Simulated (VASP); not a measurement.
# Pt3Pb (Pm-3m) in VASP: notebook

The runs below take Pt3Pb through electric field gradients, with LDA.

All numbers are computed with VASP 6.6.1; they aren't measurements. Logs are shortened: lines on timing, memory, paths and dates and some standing lists are left out, and cuts for length are marked.

## 1. The cell of the first run

It takes space group Pm-3m (No. 221, cubic). Conventional cell: a = 4.003 Å, b = 4.003 Å, c = 4.003 Å, α = 90.00°, β = 90.00°, γ = 90.00°. Pt (site symmetry 4/mmm) has 8 Pt at 2.83 Å and 4 Pb at 2.83 Å within 3.7 Å. Pb (site symmetry m-3m) has 12 Pt at 2.83 Å within 3.7 Å.

## 2. Electric field gradients, LDA (16.04 Å³/atom)

File INCAR:

```
PREC     = Accurate       # precision mode
ENCUT    = 400            # plane-wave cutoff, eV
EDIFF    = 1E-8           # SCF threshold, eV
ISMEAR   = -1             # smearing method
SIGMA    = 0.03           # smearing width, eV
LREAL    = False          # projectors in reciprocal space
LASPH    = True           # aspherical terms in the spheres
NELM     = 120            # most SCF steps
ALGO     = Normal         # electronic algorithm
ISIF     = 2              # what is computed and relaxed
LWAVE    = False          # write WAVECAR
LCHARG   = False          # write CHGCAR
GGA      = CA             # functional
LEFG     = True         
NBANDS   = 30             # bands
GGA_COMPAT= False
```

File KPOINTS:

```
regular mesh
0
Gamma
  9 9 9
```

File POSCAR:

```
Pt3Pb
1.0
    4.0031554390      0.0000000000      0.0000000000
    0.0000000000      4.0031554390      0.0000000000
    0.0000000000      0.0000000000      4.0031554390
Pt Pb
3 1
Direct
    0.0000000000      0.5000000000      0.5000000000
    0.5000000000      0.0000000000      0.5000000000
    0.5000000000      0.5000000000      0.0000000000
    0.0000000000      0.0000000000      0.0000000000
```

Potentials or basis: VASP PAW LDA potentials, release 64 (Pt, Pb_d).

The run is started by

```sh
cat potpaw_LDA.64/Pt/POTCAR potpaw_LDA.64/Pb_d/POTCAR > POTCAR
mpirun -np 1 vasp_std > vasp.out
```

OUTCAR:

```text
PREC = Accurate
   ENCUT = 400
   EDIFF = 1E-8
   ISMEAR = -1
   LREAL = False
   LASPH = True
   NELM = 120
   ISIF = 2
   GGA = CA

 ion  position               nearest neighbor table
   1  0.000  0.500  0.500-   2 2.83   3 2.83   4 2.83   3 2.83   4 2.83   2 2.83   4 2.83   4 2.83
                             2 2.83   3 2.83   3 2.83   2 2.83
   2  0.500  0.000  0.500-   1 2.83   3 2.83   4 2.83   3 2.83   4 2.83   1 2.83   3 2.83   3 2.83
                             1 2.83   4 2.83   4 2.83   1 2.83
   3  0.500  0.500  0.000-   1 2.83   2 2.83   4 2.83   1 2.83   2 2.83   2 2.83   4 2.83   2 2.83
                             1 2.83   4 2.83   1 2.83   4 2.83
   4  0.000  0.000  0.000-   1 2.83   2 2.83   3 2.83   1 2.83   2 2.83   1 2.83   3 2.83   1 2.83
                             2 2.83   3 2.83   2 2.83   3 2.83

  LATTYP: Found a simple cubic cell.
 ALAT       =     4.0031554390

  Lattice vectors:

 A1 = (   4.0031554390,   0.0000000000,   0.0000000000)
 A2 = (   0.0000000000,   4.0031554390,   0.0000000000)
 A3 = (   0.0000000000,   0.0000000000,   4.0031554390)

Analysis of symmetry for initial positions (statically):
=====================================================================
 Subroutine PRICEL returns:
 Original cell was already a primitive cell.

 Routine SETGRP: Setting up the symmetry group for a
 simple cubic supercell.

 Subroutine GETGRP returns: Found 48 space group operations
 (whereof 48 operations were pure point group operations)
 out of a pool of 48 trial point group operations.

The static configuration has the point symmetry O_h .

Analysis of symmetry for dynamics (positions and initial velocities):
=====================================================================
 Subroutine PRICEL returns:
 Original cell was already a primitive cell.

 Routine SETGRP: Setting up the symmetry group for a
 simple cubic supercell.

 Subroutine GETGRP returns: Found 48 space group operations
 (whereof 48 operations were pure point group operations)
 out of a pool of 48 trial point group operations.

The dynamic configuration has the point symmetry O_h .

 Subroutine INISYM returns: Found 48 space group operations
 (whereof 48 operations are pure point group operations),
 and found     1 'primitive' translations

----------------------------------------------------------------------------------------

                                     Primitive cell

  volume of cell :      64.1516

  direct lattice vectors                    reciprocal lattice vectors
     4.003155439  0.000000000  0.000000000     0.249802941  0.000000000  0.000000000
     0.000000000  4.003155439  0.000000000     0.000000000  0.249802941  0.000000000
     0.000000000  0.000000000  4.003155439     0.000000000  0.000000000  0.249802941

  length of vectors
     4.003155439  4.003155439  4.003155439     0.249802941  0.249802941  0.249802941

  position of ions in fractional coordinates (direct lattice)
     0.000000000  0.500000000  0.500000000
     0.500000000  0.000000000  0.500000000
     0.500000000  0.500000000  0.000000000
     0.000000000  0.000000000  0.000000000

  ion indices of the primitive-cell ions
   primitive index   ion index
                 1           1
                 2           2
                 3           3
                 4           4

----------------------------------------------------------------------------------------

 KPOINTS: regular mesh

Automatic generation of k-mesh.
 Grid dimensions read from file:
 generate k-points for:    9    9    9

 Generating k-lattice:

  Cartesian coordinates                     Fractional coordinates (reciprocal lattice)
     0.027755882  0.000000000  0.000000000     0.111111111  0.000000000  0.000000000
[... 46 lines left out ...]
   ions per type =               3   1
   NGX,Y,Z   is equivalent  to a cutoff of  11.63, 11.63, 11.63 a.u.
   NGXF,Y,Z  is equivalent  to a cutoff of  23.26, 23.26, 23.26 a.u.
 SYSTEM =  unknown system
   PREC   = accura    normal or accurate (medium, high low for compatibility)
   ISTART =      0    job   : 0-new  1-cont  2-samecut
   ICHARG =      2    charge: 1-file 2-atom 10-const
   ISPIN  =      1    spin polarized calculation?
   LNONCOLLINEAR =      F non collinear calculations
   LSORBIT =      F    spin-orbit coupling
   LASPH  =      T    aspherical Exc in radial PAW
   ENCUT  =  400.0 eV  29.40 Ry    5.42 a.u.   6.53  6.53  6.53*2*pi/ulx,y,z
   NELM   =    120;   NELMIN=  2; NELMDL= -5     # of ELM steps
   EDIFF  = 0.1E-07   stopping-criterion for ELM
   LREAL  =      F    real-space projection
   EDIFFG = 0.1E-06   stopping-criterion for IOM
   NSW    =      0    number of steps for IOM
   IBRION =     -1    ionic relax: 0-MD 1-quasi-New 2-CG
   NFREE  =      0    steps in history (QN), initial steepest desc. (CG)
   ISIF   =      2    stress and relaxation
   ISYM   =      2    0-nonsym 1-usesym 2-fastsym
   POTIM  = 0.5000    time-step for ionic-motion
   TEBEG  =    0.0;   TEEND  =   0.0 temperature during run
   PSTRESS=    0.0 pullay stress
   NELECT =      44.0000    total number of electrons
   NUPDOWN=      -1.0000    fix difference up-down
   EMIN   =  10.00;   EMAX   =-10.00  energy-range for DOS
   EFERMI =   0.00;   METHOD = LEGACY
   ISMEAR =    -1;   SIGMA  =   0.03  broadening in eV -4-tet -1-fermi 0-gaus
   EFERMI_NEDOS =   21; number of points for ismear=-14 and -15
   IALGO  =     38    algorithm
   IMIX   =      4    mixing-type and parameters
     AMIX     =   0.40;   BMIX     =  1.00
     AMIX_MAG =   1.60;   BMIX_MAG =  1.00
  volume/ion in A,a.u.               =      16.04       108.23
  Fermi-wavevector in a.u.,A,eV,Ry     =   1.443743  2.728279 28.359906  2.084394
  Thomas-Fermi vector in A             =   2.562116
   LORBIT       =      0    0 simple, 1 ext, 2 COOP (PROOUT), +10 PAW based schemes
   GGA     = CA    functional components
   LHFCALC =     F    Hartree Fock is set to
   AEXX    =    0.0000 exact exchange contribution
   IVDW    =     0    specifies the selected vdW correction
   LEPSILON=     F    determine dielectric tensor
   LRPA    =     F    only Hartree local field effects (RPA)
 non-spin polarized calculation
  energy-cutoff  :      400.00
  volume of cell :       64.15
 maximum number of plane-waves:      1189
 NGX is ok and might be reduce to    28

 number of electron      43.9999990 magnetization

 Free energy of the ion-electron system (eV)
  ---------------------------------------------------
  ext. energy  EPLUGINS =         0.00000000
  ---------------------------------------------------
  free energy    TOTEN  =       -27.08864187 eV

  energy without entropy =      -27.08610433  energy(sigma->0) =      -27.08737310

 E-fermi :  11.9867     XC(G=0): -13.4514

 val. band max:       11.9166145943   @ k =   0.1111   0.1111   0.0000
 cond. band min:      11.9996408014   @ k =   0.4444   0.4444   0.3333
 fundamental gap:      0.0830262071
 Fermi energy:        11.9866548125

 k-point     1 :       0.0000    0.0000    0.0000
  band No.  band energies     occupation
      1      -5.5430      2.00000
      2      -5.5430      2.00000
      3      -5.4784      2.00000
      4      -5.4784      2.00000
      5      -5.4784      2.00000
      6      -0.9423      2.00000
[... 781 lines left out ...]
     29      21.3941      0.00000
     30      22.0129      0.00000

 [... further k-points ...]

------------------------ aborting loop because EDIFF is reached ----------------------------------------

  FORCE on cell =-STRESS in cart. coord.  units (eV):
  Direction    XX          YY          ZZ          XY          YZ          ZX
  --------------------------------------------------------------------------------------
  -------------------------------------------------------------------------------------
  Total        2.9132526      2.9132526      2.9132526      0.0000000     -0.0000000      0.0000000
  in kB       72.7581029     72.7581029     72.7581029      0.0000000     -0.0000000      0.0000000
  external PRESSURE =      72.7581029 kB  Pullay stress =       0.0000000 kB

 VOLUME and BASIS-vectors are now :
 -----------------------------------------------------------------------------
  energy-cutoff  :      400.00
  volume of cell :       64.15
      direct lattice vectors                 reciprocal lattice vectors
     4.003155439  0.000000000  0.000000000     0.249802941  0.000000000  0.000000000
     0.000000000  4.003155439  0.000000000     0.000000000  0.249802941  0.000000000
     0.000000000  0.000000000  4.003155439     0.000000000  0.000000000  0.249802941

 POSITION                                       TOTAL-FORCE (eV/Angst)
 -----------------------------------------------------------------------------------
      0.00000      2.00158      2.00158         0.000000      0.000000      0.000000
      2.00158      0.00000      2.00158         0.000000      0.000000      0.000000
      2.00158      2.00158      0.00000         0.000000      0.000000      0.000000
      0.00000      0.00000      0.00000         0.000000      0.000000      0.000000
 -----------------------------------------------------------------------------------
    total drift:                                0.000000      0.000000      0.000000

  FREE ENERGIE OF THE ION-ELECTRON SYSTEM (eV)
  ---------------------------------------------------
  free  energy   TOTEN  =       -27.0886418741 eV

  energy  without entropy=      -27.0861043272  energy(sigma->0) =      -27.08737310

 Electric field gradients (V/A^2)
---------------------------------------------------------------------
 ion       V_xx      V_yy      V_zz      V_xy      V_xz      V_yz
---------------------------------------------------------------------
   1    -157.672    78.836    78.836    -0.000    -0.000    -0.000
   2      78.836  -157.672    78.836     0.000    -0.000    -0.000
   3      78.836    78.836  -157.672     0.000    -0.000    -0.000
   4      -0.000    -0.000     0.000     0.000    -0.000     0.000
---------------------------------------------------------------------

 Electric field gradients after diagonalization (V/A^2)
 (convention: |V_zz| > |V_xx| > |V_yy|)
----------------------------------------------------------------------
 ion       V_xx      V_yy      V_zz     asymmetry (V_yy - V_xx)/ V_zz
----------------------------------------------------------------------
   1      78.836    78.836  -157.672       0.000
   2      78.836    78.836  -157.672       0.000
   3      78.836    78.836  -157.672       0.000
   4      -0.000    -0.000     0.000       0.279
----------------------------------------------------------------------

           NMR quadrupolar parameters

 Cq : quadrupolar parameter    Cq=e*Q*V_zz/h
 eta: asymmetry parameters     (V_yy - V_xx)/ V_zz
 Q  : nuclear electric quadrupole moment in mb (millibarn)
----------------------------------------------------------------------
 ion       Cq(MHz)       eta       Q (mb)
----------------------------------------------------------------------
   1      -0.381       0.000       1.000
   2      -0.381       0.000       1.000
   3      -0.381       0.000       1.000
   4       0.000       0.279       1.000
----------------------------------------------------------------------
```

Run time: 42 s. Hardware: 1 thread of Intel Xeon (Emerald Rapids), shared host; peak memory 0.17 GiB.

Results:

```yaml
Free_energy: -27.0886 eV
Pressure: 7.3 GPa
Band_gap_on_the_k_mesh: zero (bands 22 and 23 overlap by 0.41 eV)
Largest_electric_field_gradient_by_atom: Pt -157.7; Pb -0.0 V/Å²
```

Levels at points of the mesh, in eV from the Fermi level:
```tsv
k point	band 19	band 20	band 21	band 22	band 23	band 24	band 25	band 26
(0.00, 0.00, 0.00)	-1.19	-1.19	-0.45	0.10	0.10	0.10	1.83	6.44
```

Electric field gradients, principal values (V/Å²):
```
atom   least  middle  greatest (by size)
1 Pt  78.836  78.836            -157.672
2 Pt  78.836  78.836            -157.672
3 Pt  78.836  78.836            -157.672
4 Pb   0.000   0.000               0.000
```

Caveat: the cell stands under pressure; without QUAD_EFG the Cq values of the log hold for a quadrupole moment of 1 mb, not for the nuclei; spin-orbit coupling is left out, which moves the levels of the heavy elements.

## 3. Electric field gradients, LDA (15.70 Å³/atom)

This run uses another cell than the first one, of 15.70 Å³/atom.

File INCAR:

```
SYSTEM = Pt3Pb
PREC = Accurate
ENCUT = 400
EDIFF = 1E-8
ISMEAR = -1
SIGMA = 0.03
LREAL = .FALSE.
LASPH = .TRUE.
NELM = 120
ALGO = Normal
ISIF = 2
LWAVE = .FALSE.
LCHARG = .FALSE.
LEFG = .TRUE.
NBANDS = 30
GGA_COMPAT = .FALSE.
```

File KPOINTS:

```
Automatic mesh
0
G
  9 9 9
  0 0 0
```

File POSCAR:

```
Pt3Pb
1.0
    3.9751604292      0.0000000000      0.0000000000
    0.0000000000      3.9751604292      0.0000000000
    0.0000000000      0.0000000000      3.9751604292
Pt Pb
3 1
Direct
    0.0000000000      0.5000000000      0.5000000000
    0.5000000000      0.0000000000      0.5000000000
    0.5000000000      0.5000000000      0.0000000000
    0.0000000000      0.0000000000      0.0000000000
```

Potentials or basis: VASP PAW LDA potentials, release 64 (Pt, Pb_d).

The run is started by

```sh
cat potpaw_LDA.64/Pt/POTCAR potpaw_LDA.64/Pb_d/POTCAR > POTCAR
mpirun -np 1 vasp_std > vasp.out
```

OUTCAR:

```text
SYSTEM = Pt3Pb
   PREC = Accurate
   ENCUT = 400
   EDIFF = 1E-8
   ISMEAR = -1
   LREAL = .FALSE.
   LASPH = .TRUE.
   NELM = 120
   ISIF = 2

 ion  position               nearest neighbor table
   1  0.000  0.500  0.500-   2 2.81   3 2.81   4 2.81   3 2.81   4 2.81   2 2.81   4 2.81   4 2.81
                             2 2.81   3 2.81   3 2.81   2 2.81
   2  0.500  0.000  0.500-   1 2.81   3 2.81   4 2.81   3 2.81   4 2.81   1 2.81   3 2.81   3 2.81
                             1 2.81   4 2.81   4 2.81   1 2.81
   3  0.500  0.500  0.000-   1 2.81   2 2.81   4 2.81   1 2.81   2 2.81   2 2.81   4 2.81   2 2.81
                             1 2.81   4 2.81   1 2.81   4 2.81
   4  0.000  0.000  0.000-   1 2.81   2 2.81   3 2.81   1 2.81   2 2.81   1 2.81   3 2.81   1 2.81
                             2 2.81   3 2.81   2 2.81   3 2.81

  LATTYP: Found a simple cubic cell.
 ALAT       =     3.9751604292

  Lattice vectors:

 A1 = (   3.9751604292,   0.0000000000,   0.0000000000)
 A2 = (   0.0000000000,   3.9751604292,   0.0000000000)
 A3 = (   0.0000000000,   0.0000000000,   3.9751604292)

Analysis of symmetry for initial positions (statically):
=====================================================================
 Subroutine PRICEL returns:
 Original cell was already a primitive cell.

 Routine SETGRP: Setting up the symmetry group for a
 simple cubic supercell.

 Subroutine GETGRP returns: Found 48 space group operations
 (whereof 48 operations were pure point group operations)
 out of a pool of 48 trial point group operations.

The static configuration has the point symmetry O_h .

Analysis of symmetry for dynamics (positions and initial velocities):
=====================================================================
 Subroutine PRICEL returns:
[... 966 lines left out ...]
  --------------------------------------------------------------------------------------
  -------------------------------------------------------------------------------------
  Total        5.1182450      5.1182450      5.1182450      0.0000000     -0.0000000      0.0000000
  in kB      130.5472327    130.5472327    130.5472327      0.0000000     -0.0000000      0.0000000
  external PRESSURE =     130.5472327 kB  Pullay stress =       0.0000000 kB

 VOLUME and BASIS-vectors are now :
 -----------------------------------------------------------------------------
  energy-cutoff  :      400.00
  volume of cell :       62.82
      direct lattice vectors                 reciprocal lattice vectors
     3.975160429  0.000000000  0.000000000     0.251562174  0.000000000  0.000000000
     0.000000000  3.975160429  0.000000000     0.000000000  0.251562174  0.000000000
     0.000000000  0.000000000  3.975160429     0.000000000  0.000000000  0.251562174

 POSITION                                       TOTAL-FORCE (eV/Angst)
 -----------------------------------------------------------------------------------
      0.00000      1.98758      1.98758         0.000000      0.000000      0.000000
      1.98758      0.00000      1.98758         0.000000      0.000000      0.000000
      1.98758      1.98758      0.00000         0.000000      0.000000      0.000000
      0.00000      0.00000      0.00000         0.000000      0.000000      0.000000
 -----------------------------------------------------------------------------------
    total drift:                                0.000000      0.000000      0.000000

  FREE ENERGIE OF THE ION-ELECTRON SYSTEM (eV)
  ---------------------------------------------------
  free  energy   TOTEN  =       -27.0030892891 eV

  energy  without entropy=      -27.0005398467  energy(sigma->0) =      -27.00181457

 Electric field gradients (V/A^2)
---------------------------------------------------------------------
 ion       V_xx      V_yy      V_zz      V_xy      V_xz      V_yz
---------------------------------------------------------------------
   1    -163.136    81.568    81.568     0.000    -0.000    -0.000
   2      81.568  -163.136    81.568    -0.000     0.000     0.000
   3      81.568    81.568  -163.136     0.000    -0.000     0.000
   4      -0.000    -0.000     0.000     0.000    -0.000    -0.000
---------------------------------------------------------------------

 Electric field gradients after diagonalization (V/A^2)
 (convention: |V_zz| > |V_xx| > |V_yy|)
----------------------------------------------------------------------
 ion       V_xx      V_yy      V_zz     asymmetry (V_yy - V_xx)/ V_zz
----------------------------------------------------------------------
   1      81.568    81.568  -163.136       0.000
   2      81.568    81.568  -163.136       0.000
   3      81.568    81.568  -163.136       0.000
   4      -0.000     0.000    -0.000      -1.612
----------------------------------------------------------------------

           NMR quadrupolar parameters

 Cq : quadrupolar parameter    Cq=e*Q*V_zz/h
 eta: asymmetry parameters     (V_yy - V_xx)/ V_zz
 Q  : nuclear electric quadrupole moment in mb (millibarn)
----------------------------------------------------------------------
 ion       Cq(MHz)       eta       Q (mb)
----------------------------------------------------------------------
   1      -0.394       0.000       1.000
   2      -0.394       0.000       1.000
   3      -0.394       0.000       1.000
   4      -0.000      -1.612       1.000
----------------------------------------------------------------------
```

stdout:

```text
POSCAR found type information on POSCAR PtPb
 POSCAR found :  2 types and       4 ions
 scaLAPACK will be used
 LDA part: xc-table for (Slater(with rela. corr.)+CA(PZ))
 , standard interpolation
 POSCAR, INCAR and KPOINTS ok, starting setup
 FFT: planning ... GRIDC
 FFT: planning ... GRID_SOFT
 FFT: planning ... GRID
 WAVECAR not read
 entering main loop
ion   1

ion   2

ion   3

ion   4
```

Wall time 27 s (1 thread of Intel Xeon (Emerald Rapids), shared host); peak memory 0.16 GiB.

Results:

- Free energy: -27.0031 eV
- Pressure: 13.1 GPa
- Band gap on the k mesh: zero (bands 22 and 23 overlap by 0.43 eV)
- Largest electric field gradient by atom: Pt -163.1; Pb -0.0 V/Å²

Levels at points of the mesh, in eV from the Fermi level:
| k point | band 18 | band 19 | band 20 | band 21 | band 22 | band 23 | band 24 | band 25 | band 26 | band 27 |
| --- | --- | --- | --- | --- | --- | --- | --- | --- | --- | --- |
| (0.00, 0.00, 0.00) | -1.27 | -1.27 | -1.27 | -0.46 | 0.11 | 0.11 | 0.11 | 1.99 | 6.61 | 6.61 |

Electric field gradients, principal values (V/Å²):
```tsv
atom	least	middle	greatest (by size)
1 Pt	81.568	81.568	-163.136
2 Pt	81.568	81.568	-163.136
3 Pt	81.568	81.568	-163.136
4 Pb	0.000	0.000	0.000
```

Caveat: the cell stands under pressure; without QUAD_EFG the Cq values of the log hold for a quadrupole moment of 1 mb, not for the nuclei; spin-orbit coupling is left out, which moves the levels of the heavy elements.

The gap in the log of VASP goes by the Fermi energy; the results here count the filled bands.